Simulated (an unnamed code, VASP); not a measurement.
One calculation of Al2Cu3, two programs

```
CELL_PARAMETERS angstrom
4.53193 -2.25735 0.00000
4.53193 2.25735 0.00000
-2.34672 0.00000 6.39139
ATOMIC_POSITIONS crystal
Al 0.08022 0.71930 0.54579
Al 0.71930 0.08022 0.04579
Al 0.28070 0.91978 0.95421
Al 0.91978 0.28070 0.45421
Cu 0.12656 0.47162 0.84916
Cu 0.47162 0.12656 0.34916
Cu 0.52838 0.87344 0.65084
Cu 0.87344 0.52838 0.15084
Cu 0.67362 0.32638 0.75000
Cu 0.32638 0.67362 0.25000
```

Change from the starting cell: the structure that the rattled cell fell into.

Alike in both runs: task single point; functional PBE; k mesh 4 × 4 × 4; occupations gaussian, width 0.1 eV; no spin polarisation.

|  | VASP | unnamed code |
| --- | --- | --- |
| version | VASP 6.6.1 | unnamed code |
| potentials or method | VASP PAW PBE potentials, release 64 (Al, Cu) | scalar-relativistic, plane waves, PAW |
| plane-wave cutoff (eV) | 520 | 420 |
| valence electrons in the cell | 78 | 126 |

|  | VASP | unnamed code | unnamed code less VASP |
| --- | --- | --- | --- |
| gap on the k mesh at the Fermi level (eV) | none | none | - |
| pressure (GPa) | 0.5 | 0.0 | -0.42 |
| traceless stress, the component that is largest in VASP (GPa) | 0.72 | 0.73 | +0.015 |
| rms of the force components (eV/Å) | 0.009 | 0.011 | +0.0017 |

Atom by atom the forces differ by 0.003 eV/Å (rms over components). A gap of «none» marks a metal or a gap that the smearing closes. The functional is the same, so the differences come from potentials, cutoffs and numerics. VASP's potentials hold 78 valence electrons a cell and the unnamed code's 126, so a difference there can come from the potentials and not from the codes.

The k mesh is coarse, so the values compare programs but aren't converged.

Time and hardware:

|  | VASP | unnamed code |
| --- | --- | --- |
| wall time | not given | 7 s |
| run on | 1 core | 1 thread |
| processor | Intel Xeon Platinum 8488C (Sapphire Rapids) | Intel Xeon Gold 6455B (Sapphire Rapids) |
| launch command | `mpirun -np 1 vasp_std > vasp.out` | `dft run input.yaml --threads 1 --pin off --max-ram 3072MiB --backend cpu --events-out ev --progress --plain --runs-dir out` |

Each run was timed once on a host shared with other jobs, which can slow it. A run may also have computed things that aren't shown. The unnamed code was a development build.
